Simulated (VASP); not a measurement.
# ZnO in VASP: further runs, part 2 of 2

VASP 6.6.1.

## 3. Single point, PBE

This run uses another cell than the first one.

INCAR

```
ALGO = Normal
DIPOL = 0.5 0.5 0.500
EDIFF = 1E-6
ENCUT = 520
GGA = PE
GGA_COMPAT = F
IDIPOL = 3
ISIF = 2
ISMEAR = 0
LASPH = T
LCHARG = F
LDIPOL = T
LREAL = F
LWAVE = F
NBANDS = 16
NELM = 120
NELMDL = -8
PREC = Accurate
SIGMA = 0.02
```

KPOINTS

```
k-points
0
Gamma
  9 9 1
```

POSCAR

```
ZnO
1.0
    3.3670000000      0.0000000000      0.0000000000
   -1.6835000000      2.9159075345      0.0000000000
    0.0000000000      0.0000000000     28.0000000000
Zn O
1 1
Direct
    0.3333333333      0.6666666667      0.5101964286
    0.6666666667      0.3333333333      0.4898035714
```

Potentials or basis: VASP PAW PBE potentials, release 64 (Zn, O).

Command:

```sh
$ cat potpaw_PBE.64/Zn/POTCAR potpaw_PBE.64/O/POTCAR > POTCAR
$ mpirun -np 1 vasp_std > vasp.out
```

OUTCAR:

```text
EDIFF = 1E-6
   ENCUT = 520
   GGA = PE
   ISIF = 2
   ISMEAR = 0
   LASPH = T
   LREAL = F
   NELM = 120
   NELMDL = -8
   PREC = Accurate

 ion  position               nearest neighbor table
   1  0.333  0.667  0.510-   2 2.03   2 2.03   2 2.03
   2  0.667  0.333  0.490-   1 2.03   1 2.03   1 2.03

  LATTYP: Found a hexagonal cell.
 ALAT       =     3.3670000000
 C/A-ratio  =     8.3160083160

  Lattice vectors:

 A1 = (   3.3670000000,   0.0000000000,   0.0000000000)
 A2 = (  -1.6835000000,   2.9159075345,   0.0000000000)
 A3 = (   0.0000000000,   0.0000000000,  28.0000000000)

Analysis of symmetry for initial positions (statically):
=====================================================================
 Subroutine PRICEL returns:
 Original cell was already a primitive cell.

 Routine SETGRP: Setting up the symmetry group for a
 hexagonal supercell.

 Subroutine GETGRP returns: Found  6 space group operations
 (whereof  6 operations were pure point group operations)
 out of a pool of 24 trial point group operations.

The static configuration has the point symmetry C_3v.

Analysis of symmetry for dynamics (positions and initial velocities):
=====================================================================
 Subroutine PRICEL returns:
 Original cell was already a primitive cell.

 Routine SETGRP: Setting up the symmetry group for a
 hexagonal supercell.

 Subroutine GETGRP returns: Found  6 space group operations
 (whereof  6 operations were pure point group operations)
 out of a pool of 24 trial point group operations.

The dynamic configuration has the point symmetry C_3v.

 Subroutine INISYM returns: Found  6 space group operations
 (whereof  6 operations are pure point group operations),
 and found     1 'primitive' translations

----------------------------------------------------------------------------------------

                                     Primitive cell

  volume of cell :     274.9001

[... 101 lines left out ...]
   LHFCALC =     F    Hartree Fock is set to
   AEXX    =    0.0000 exact exchange contribution
   IVDW    =     0    specifies the selected vdW correction
   LEPSILON=     F    determine dielectric tensor
   LRPA    =     F    only Hartree local field effects (RPA)
 non-spin polarized calculation
 Gauss-broadening in eV      SIGMA  =   0.02
  energy-cutoff  :      520.00
  volume of cell :      274.90
 maximum number of plane-waves:      7437
 NGX is ok and might be reduce to    28
   NGX = 13   NGY = 13   NGZ =105

 dipolmoment           0.000000      0.000000      0.000000 electrons x Angstroem

 number of electron      17.9999996 magnetization

 dipolmoment           0.000000      0.000000     -0.171728 electrons x Angstroem

 Free energy of the ion-electron system (eV)
  ---------------------------------------------------
  ext. energy  EPLUGINS =         0.00000000
  ---------------------------------------------------
  free energy    TOTEN  =        -7.85229962 eV

  energy without entropy =       -7.85229962  energy(sigma->0) =       -7.85229962

 E-fermi :  -5.1296     XC(G=0):  -1.5069

 val. band max:       -5.2475983125   @ k =   0.0000   0.0000   0.0000
 cond. band min:      -3.9078482182   @ k =   0.0000   0.0000   0.0000
 fundamental gap:      1.3397500943
 Fermi energy:        -5.1295928949

 k-point     1 :       0.0000    0.0000    0.0000
  band No.  band energies     occupation
      1     -21.6845      2.00000
      2     -10.6256      2.00000
      3     -10.6256      2.00000
      4     -10.2028      2.00000
      5      -9.9443      2.00000
      6      -9.9443      2.00000
[... 205 lines left out ...]
      3     -10.1898      2.00000
      4     -10.1519      2.00000
      5      -9.8705      2.00000
      6      -9.5239      2.00000
[... 8 lines left out ...]
     15       4.8508      0.00000
     16       4.9347      0.00000

------------------------ aborting loop because EDIFF is reached ----------------------------------------

 vacuum level on the upper side and lower side of the slab       (xc-potential included)        -1.561         1.544

  FORCE on cell =-STRESS in cart. coord.  units (eV):
  Direction    XX          YY          ZZ          XY          YZ          ZX
  --------------------------------------------------------------------------------------
  -------------------------------------------------------------------------------------
  Total       -2.7546293     -2.7546293     -1.2540843     -0.0000000      0.0000000      0.0000000
  in kB      -16.0545766    -16.0545766     -7.3090751     -0.0000000      0.0000000      0.0000000
  external PRESSURE =     -13.1394094 kB  Pullay stress =       0.0000000 kB

 VOLUME and BASIS-vectors are now :
 -----------------------------------------------------------------------------
  energy-cutoff  :      520.00
  volume of cell :      274.90
      direct lattice vectors                 reciprocal lattice vectors
     3.367000000  0.000000000  0.000000000     0.297000297  0.171473201  0.000000000
    -1.683500000  2.915907535  0.000000000     0.000000000  0.342946403  0.000000000
     0.000000000  0.000000000 28.000000000     0.000000000  0.000000000  0.035714286

 POSITION                                       TOTAL-FORCE (eV/Angst)
 -----------------------------------------------------------------------------------
     -0.00000      1.94394     14.28550        -0.000000      0.000000     -2.175039
      1.68350      0.97197     13.71450         0.000000     -0.000000      2.175039
 -----------------------------------------------------------------------------------
    total drift:                               -0.000001      0.000001     -0.001573

  FREE ENERGIE OF THE ION-ELECTRON SYSTEM (eV)
  ---------------------------------------------------
  free  energy   TOTEN  =        -7.8522996233 eV

  energy  without entropy=       -7.8522996233  energy(sigma->0) =       -7.85229962

 vacuum level on the upper side and lower side of the slab        -1.020         2.144
```

It took 1.7 min on 1 thread of Intel Xeon (Emerald Rapids), shared host; peak memory 0.4 GiB.

What came out:

| Quantity | Value |
| --- | --- |
| Free energy | -7.8523 eV |
| Largest force | 2.175 eV/Å |
| Band gap on the k mesh | 1.34 eV |

Forces in eV/Å, atoms in the order of the input:
```
Zn   0.000  0.000 -2.175
O    0.000  0.000  2.175
```

## 4. Single point, PBE

INCAR

```
PREC = Accurate
ENCUT = 520
EDIFF = 1E-6
ISMEAR = 0
SIGMA = 0.02
LREAL = False
LASPH = True
NELM = 120
ALGO = Normal
ISIF = 2
LWAVE = False
LCHARG = False
LDIPOL = True
IDIPOL = 3
DIPOL = 0.5 0.5 0.500
GGA = PE
NBANDS = 16
GGA_COMPAT = False
NELMDL = -8
```

KPOINTS

```
Automatic mesh
0
Gamma
  9 9 1
```

POSCAR

```
ZnO
1.0
    3.2830000000      0.0000000000      0.0000000000
   -1.6415000000      2.8431614006      0.0000000000
    0.0000000000      0.0000000000     28.0000000000
Zn O
1 1
Direct
    0.3333333333      0.6666666667      0.5051071429
    0.6666666667      0.3333333333      0.4948928571
```

Command:

```sh
$ cat potpaw_PBE.64/Zn/POTCAR potpaw_PBE.64/O/POTCAR > POTCAR
$ mpirun -np 1 vasp_std > vasp.out
```

Run time: 78 s. Hardware: 1 thread of Intel Xeon 8481C, shared host; peak memory 0.35 GiB.

The run converged. Its results:

| Property | Result |
| --- | --- |
| Free energy | -8.3616 eV |
| Largest force | 0.865 eV/Å |
| Band gap on the k mesh | 1.55 eV |

Forces on the atoms (eV/Å):
```
Zn   0.000  0.000 -0.865
O    0.000  0.000  0.865
```

Levels at points of the mesh, in eV from the valence-band top:
| k point | band 5 | band 6 | band 7 | band 8 | band 9 | band 10 | band 11 | band 12 | band 13 | band 14 |
| --- | --- | --- | --- | --- | --- | --- | --- | --- | --- | --- |
| (0.00, 0.00, 0.00) | -4.73 | -4.73 | -2.45 | 0.00 | 0.00 | 1.55 | 4.21 | 4.70 | 5.39 | 5.92 |

## 5. The runs side by side

| cell | gap on the mesh (eV) | largest force (eV/Å) |
| --- | --- | --- |
| a = 3.283, b = 3.283, c = 28.000 Å, angles 90.0, 90.0, 120.0°, 2 atoms, atomic positions A | 1.44 | 1.41 |
| a = 3.367, b = 3.367, c = 28.000 Å, angles 90.0, 90.0, 120.0°, 2 atoms, atomic positions B | 1.34 | 2.18 |
| a = 3.283, b = 3.283, c = 28.000 Å, angles 90.0, 90.0, 120.0°, 2 atoms, atomic positions C | 1.55 | 0.87 |

Alike in all rows: task single point; level PBE; potentials or basis VASP PAW PBE potentials, release 64 (Zn, O); no spin polarisation; k mesh 9 × 9 × 1; cutoff (eV) 520; smearing gaussian 0.02 eV.

Absolute energies hang on the potentials; compare differences alone.
